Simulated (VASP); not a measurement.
# Ca2F (CdCl2 type) (R-3m) in VASP: single point with PBE

Aim: the single point of Ca2F (CdCl2 type) with PBE.

Program: VASP 6.6.1. These are calculated values, not measurements. Logs are shortened: lines on timing, memory, paths and dates and some standing lists are left out, and cuts for length are marked.

### 1 The cell of the first run

Symmetry: R-3m, No. 166, trigonal system. Conventional cell: a = 3.747 Å, b = 3.747 Å, c = 19.203 Å, α = 90.00°, β = 90.00°, γ = 120.00°. F (site symmetry -3m) has 6 Ca at 2.72 Å within 3.6 Å. Within 3.6 Å of Ca (site symmetry 3m) lie 3 F at 2.72 Å.

### 2 Single point, PBE

POSCAR

```
Ca2F
1.0
    1.8735913108     -1.0817184477      6.4009522777
    0.0000000000      2.1634368953      6.4009522777
   -1.8735913108     -1.0817184477      6.4009522777
F Ca
1 2
Direct
    0.0000000000      0.0000000000      0.0000000000
    0.2475773360      0.2475773360      0.2475773360
    0.7524226640      0.7524226640      0.7524226640
```

INCAR.step1

```
ALGO = Normal
EDIFF = 1E-6
ENCUT = 520
GGA = PE
GGA_COMPAT = False
ISIF = 2
ISMEAR = -1
LASPH = True
LCHARG = True
LORBIT = 11
LREAL = False
LWAVE = False
NBANDS = 20
NEDOS = 2001
NELM = 120
PREC = Accurate
SIGMA = 0.05
```

KPOINTS.step1

```
k-points
0
Gamma
  11 11 11
```

INCAR.step2

```
ALGO = Normal
EDIFF = 1E-6
ENCUT = 520
GGA = PE
GGA_COMPAT = False
ICHARG = 11
ISIF = 2
ISMEAR = -5
LASPH = True
LCHARG = False
LORBIT = 10
LREAL = False
LWAVE = False
NBANDS = 20
NEDOS = 1001
NELM = 120
PREC = Accurate
SIGMA = 0.05
```

KPOINTS.step2

```
k-points
0
Gamma
  17 17 17
```

Potentials or basis: VASP PAW PBE potentials, release 64 (F, Ca_sv).

Launch:

```bash
> cat potpaw_PBE.64/F/POTCAR potpaw_PBE.64/Ca_sv/POTCAR > POTCAR
> cp INCAR.step1 INCAR
> cp KPOINTS.step1 KPOINTS
> mpirun -np 1 vasp_std > vasp.out
> cp INCAR.step2 INCAR
> cp KPOINTS.step2 KPOINTS
> mpirun -np 1 vasp_std > vasp.out
```

OUTCAR:

```text
EDIFF = 1E-6
   ENCUT = 520
   GGA = PE
   ICHARG = 11
   ISIF = 2
   ISMEAR = -5
   LASPH = True
   LORBIT = 10
   LREAL = False
   NELM = 120
   PREC = Accurate

 ion  position               nearest neighbor table
   1  0.000  0.000  0.000-
   2  0.248  0.248  0.248-
   3  0.752  0.752  0.752-

  LATTYP: Found a trigonal (rhomboedric) cell.
 ALAT       =     6.7566744232
 COS(alpha) =     0.8462150847

  Lattice vectors:

 A1 = (   1.8735913108,  -1.0817184477,   6.4009522777)
 A2 = (   0.0000000000,   2.1634368953,   6.4009522777)
 A3 = (  -1.8735913108,  -1.0817184477,   6.4009522777)

Analysis of symmetry for initial positions (statically):
=====================================================================
 Subroutine PRICEL returns:
 Original cell was already a primitive cell.

 Routine SETGRP: Setting up the symmetry group for a
 trigonal (rhombohedral) supercell.

 Subroutine GETGRP returns: Found 12 space group operations
 (whereof 12 operations were pure point group operations)
 out of a pool of 12 trial point group operations.

The static configuration has the point symmetry D_3d.

Analysis of symmetry for dynamics (positions and initial velocities):
=====================================================================
 Subroutine PRICEL returns:
 Original cell was already a primitive cell.

 Routine SETGRP: Setting up the symmetry group for a
 trigonal (rhombohedral) supercell.

 Subroutine GETGRP returns: Found 12 space group operations
 (whereof 12 operations were pure point group operations)
 out of a pool of 12 trial point group operations.

The dynamic configuration has the point symmetry D_3d.

 Subroutine INISYM returns: Found 12 space group operations
 (whereof 12 operations are pure point group operations),
 and found     1 'primitive' translations

----------------------------------------------------------------------------------------

                                     Primitive cell

  volume of cell :      77.8368

  direct lattice vectors                    reciprocal lattice vectors
     1.873591311 -1.081718448  6.400952278     0.266867164 -0.154075829  0.052075585
     0.000000000  2.163436895  6.400952278     0.000000000  0.308151658  0.052075585
    -1.873591311 -1.081718448  6.400952278    -0.266867164 -0.154075829  0.052075585

  length of vectors
     6.756674423  6.756674423  6.756674423     0.312520897  0.312520897  0.312520897

  position of ions in fractional coordinates (direct lattice)
     0.000000000  0.000000000  0.000000000
     0.247577336  0.247577336  0.247577336
     0.752422664  0.752422664  0.752422664

  ion indices of the primitive-cell ions
   primitive index   ion index
                 1           1
                 2           2
                 3           3

----------------------------------------------------------------------------------------

 KPOINTS: k-points

Automatic generation of k-mesh.
 Grid dimensions read from file:
 generate k-points for:   17   17   17

 Generating k-lattice:

  Cartesian coordinates                     Fractional coordinates (reciprocal lattice)
     0.015698068 -0.009063284  0.003063270     0.058823529  0.000000000 -0.000000000
     0.000000000  0.018126568  0.003063270     0.000000000  0.058823529  0.000000000
    -0.015698068 -0.009063284  0.003063270    -0.000000000  0.000000000  0.058823529

  Length of vectors
     0.018383582  0.018383582  0.018383582

  Shift w.r.t. Gamma in fractional coordinates (k-lattice)
     0.000000000  0.000000000  0.000000000

 TETIRR: Found   2465 inequivalent tetrahedra from    29478

 Subroutine IBZKPT returns following result:
 ===========================================

 Found    489 irreducible k-points:

 Following reciprocal coordinates:
            Coordinates               Weight
  0.000000  0.000000  0.000000      1.000000
  0.058824  0.000000  0.000000      6.000000
  0.117647 -0.000000 -0.000000      6.000000
  0.176471 -0.000000  0.000000      6.000000
  0.235294 -0.000000 -0.000000      6.000000
  0.294118 -0.000000  0.000000      6.000000
[... 16 lines left out ...]
 -0.176471  0.058824  0.000000     12.000000
 -0.117647  0.058824  0.000000     12.000000
 [... further k-points ...]
   k-points           NKPTS =    489   k-points in BZ     NKDIM =    489   number of bands    NBANDS=     20
   number of dos      NEDOS =   1001   number of ions     NIONS =      3
   total plane-waves  NPLWV = 125000
   dimension x,y,z NGX =    50 NGY =   50 NGZ =   50
   dimension x,y,z NGXF=   100 NGYF=  100 NGZF=  100
   ions per type =               1   2
   NGX,Y,Z   is equivalent  to a cutoff of  12.30, 12.30, 12.30 a.u.
   NGXF,Y,Z  is equivalent  to a cutoff of  24.60, 24.60, 24.60 a.u.
 SYSTEM =  unknown system
   PREC   = accura    normal or accurate (medium, high low for compatibility)
   ISTART =      0    job   : 0-new  1-cont  2-samecut
   ICHARG =     11    charge: 1-file 2-atom 10-const
   ISPIN  =      1    spin polarized calculation?
   LNONCOLLINEAR =      F non collinear calculations
   LSORBIT =      F    spin-orbit coupling
   LASPH  =      T    aspherical Exc in radial PAW
   ENCUT  =  520.0 eV  38.22 Ry    6.18 a.u.  12.56 12.56 12.56*2*pi/ulx,y,z
   NELM   =    120;   NELMIN=  2; NELMDL=  0     # of ELM steps
   EDIFF  = 0.1E-05   stopping-criterion for ELM
   LREAL  =      F    real-space projection
   EDIFFG = 0.1E-04   stopping-criterion for IOM
   NSW    =      0    number of steps for IOM
   IBRION =     -1    ionic relax: 0-MD 1-quasi-New 2-CG
   NFREE  =      0    steps in history (QN), initial steepest desc. (CG)
   ISIF   =      2    stress and relaxation
   ISYM   =      2    0-nonsym 1-usesym 2-fastsym
   POTIM  = 0.5000    time-step for ionic-motion
   TEBEG  =    0.0;   TEEND  =   0.0 temperature during run
   PSTRESS=    0.0 pullay stress
   NELECT =      27.0000    total number of electrons
   NUPDOWN=      -1.0000    fix difference up-down
   EMIN   =  10.00;   EMAX   =-10.00  energy-range for DOS
   EFERMI =   0.00;   METHOD = LEGACY
   ISMEAR =    -5;   SIGMA  =   0.05  broadening in eV -4-tet -1-fermi 0-gaus
   EFERMI_NEDOS =   21; number of points for ismear=-14 and -15
   IALGO  =     38    algorithm
   IMIX   =      4    mixing-type and parameters
     AMIX     =   0.40;   BMIX     =  1.00
     AMIX_MAG =   1.60;   BMIX_MAG =  1.00
  volume/ion in A,a.u.               =      25.95       175.09
  Fermi-wavevector in a.u.,A,eV,Ry     =   1.150273  2.173702 18.002264  1.323129
  Thomas-Fermi vector in A             =   2.286938
   LORBIT       =     10    0 simple, 1 ext, 2 COOP (PROOUT), +10 PAW based schemes
   GGA     = PE    functional components
   LHFCALC =     F    Hartree Fock is set to
   AEXX    =    0.0000 exact exchange contribution
   IVDW    =     0    specifies the selected vdW correction
   LEPSILON=     F    determine dielectric tensor
   LRPA    =     F    only Hartree local field effects (RPA)
 non-spin polarized calculation
 Fermi weights with tetrahedron method with Bloechl corrections
  energy-cutoff  :      520.00
  volume of cell :       77.84
 maximum number of plane-waves:      2114

 number of electron      27.0000006 magnetization

 Free energy of the ion-electron system (eV)
  ---------------------------------------------------
  ext. energy  EPLUGINS =         0.00000000
  ---------------------------------------------------
  free energy    TOTEN  =       -10.45965593 eV

  energy without entropy =      -10.45965593  energy(sigma->0) =      -10.45965593

 E-fermi :   3.4325     XC(G=0):  -8.5109

 val. band max:        3.4350823384   @ k =   0.3529   0.3529  -0.0000
 cond. band min:       3.4371465793   @ k =   0.4706   0.2941   0.1176
 fundamental gap:      0.0020642409
 Fermi energy:         3.4325300796

 k-point     1 :       0.0000    0.0000    0.0000
  band No.  band energies     occupation
      1     -38.8814      2.00000
      2     -38.8638      2.00000
      3     -22.0449      2.00000
      4     -19.8585      2.00000
      5     -19.8122      2.00000
      6     -19.7898      2.00000
[... 12 lines left out ...]
     19       5.8223      0.00000
     20       5.8227      0.00000

 k-point     2 :       0.0588    0.0000    0.0000
  band No.  band energies     occupation
      1     -38.8806      2.00000
      2     -38.8633      2.00000
      3     -22.0434      2.00000
      4     -19.8648      2.00000
      5     -19.8127      2.00000
      6     -19.7951      2.00000
[... 12 lines left out ...]
     19       5.7595      0.00000
     20       5.8679      0.00000

 k-point     3 :       0.1176   -0.0000   -0.0000
  band No.  band energies     occupation
      1     -38.8786      2.00000
      2     -38.8622      2.00000
      3     -22.0394      2.00000
      4     -19.8797      2.00000
      5     -19.8167      2.00000
      6     -19.8085      2.00000
[... 12 lines left out ...]
     19       5.6198      0.00000
     20       6.0002      0.00000

 k-point     4 :       0.1765   -0.0000    0.0000
  band No.  band energies     occupation
      1     -38.8754      2.00000
      2     -38.8605      2.00000
      3     -22.0332      2.00000
      4     -19.8963      2.00000
      5     -19.8363      2.00000
      6     -19.8162      2.00000
[... 429 lines left out ...]
 k-point    23 :      -0.1765    0.0588    0.0000
  band No.  band energies     occupation
      1     -38.8732      2.00000
      2     -38.8592      2.00000
      3     -22.0289      2.00000
      4     -19.9062      2.00000
      5     -19.8516      2.00000
      6     -19.8185      2.00000
[... 12 lines left out ...]
     19       5.8651      0.00000
     20       6.2754      0.00000

 k-point    24 :      -0.1176    0.0588    0.0000
  band No.  band energies     occupation
      1     -38.8767      2.00000
      2     -38.8610      2.00000
      3     -22.0355      2.00000
      4     -19.8908      2.00000
      5     -19.8272      2.00000
      6     -19.8134      2.00000
[... 12 lines left out ...]
     19       5.7588      0.00000
     20       6.0765      0.00000

 [... further k-points ...]

------------------------ aborting loop because EDIFF is reached ----------------------------------------

  FORCE on cell =-STRESS in cart. coord.  units (eV):
  Direction    XX          YY          ZZ          XY          YZ          ZX
  --------------------------------------------------------------------------------------
  -------------------------------------------------------------------------------------
  Total       -0.0592427     -0.0592427     -0.0720933      0.0000000      0.0000000      0.0000000
  in kB       -1.2194401     -1.2194401     -1.4839536      0.0000000      0.0000000      0.0000000
  external PRESSURE =      -1.3076112 kB  Pullay stress =       0.0000000 kB

 VOLUME and BASIS-vectors are now :
 -----------------------------------------------------------------------------
  energy-cutoff  :      520.00
  volume of cell :       77.84
      direct lattice vectors                 reciprocal lattice vectors
     1.873591311 -1.081718448  6.400952278     0.266867164 -0.154075829  0.052075585
     0.000000000  2.163436895  6.400952278     0.000000000  0.308151658  0.052075585
    -1.873591311 -1.081718448  6.400952278    -0.266867164 -0.154075829  0.052075585

 POSITION                                       TOTAL-FORCE (eV/Angst)
 -----------------------------------------------------------------------------------
      0.00000      0.00000      0.00000         0.000000      0.000000     -0.000000
      0.00000     -0.00000      4.75419         0.000000      0.000000     -0.030758
      0.00000     -0.00000     14.44866         0.000000     -0.000000      0.030758
 -----------------------------------------------------------------------------------
    total drift:                                0.000000      0.000000     -0.000000

  FREE ENERGIE OF THE ION-ELECTRON SYSTEM (eV)
  ---------------------------------------------------
  free  energy   TOTEN  =       -10.4596559284 eV

  energy  without entropy=      -10.4596559284  energy(sigma->0) =      -10.45965593

 total charge

# of ion       s       p       d       tot
------------------------------------------
    1        1.745   4.307   0.000   6.052
    2        2.078   5.831   0.187   8.096
    3        2.078   5.831   0.187   8.096
--------------------------------------------------
tot          5.900  15.970   0.374  22.244
```

Wall time 28 min (1 thread of Oxide Virtual Turin-like, shared host); peak memory 0.83 GiB.

Results:

```yaml
Valence_electrons_inside_the_program's_atomic_spheres: F 6.05; Ca 8.10
```

Levels at points of the mesh, in eV from the Fermi level:
```tsv
k point	band 12	band 13	band 14	band 15	band 16	band 17
(0.00, 0.00, 0.00)	-6.89	-3.64	-0.47	0.88	1.75	2.05
```
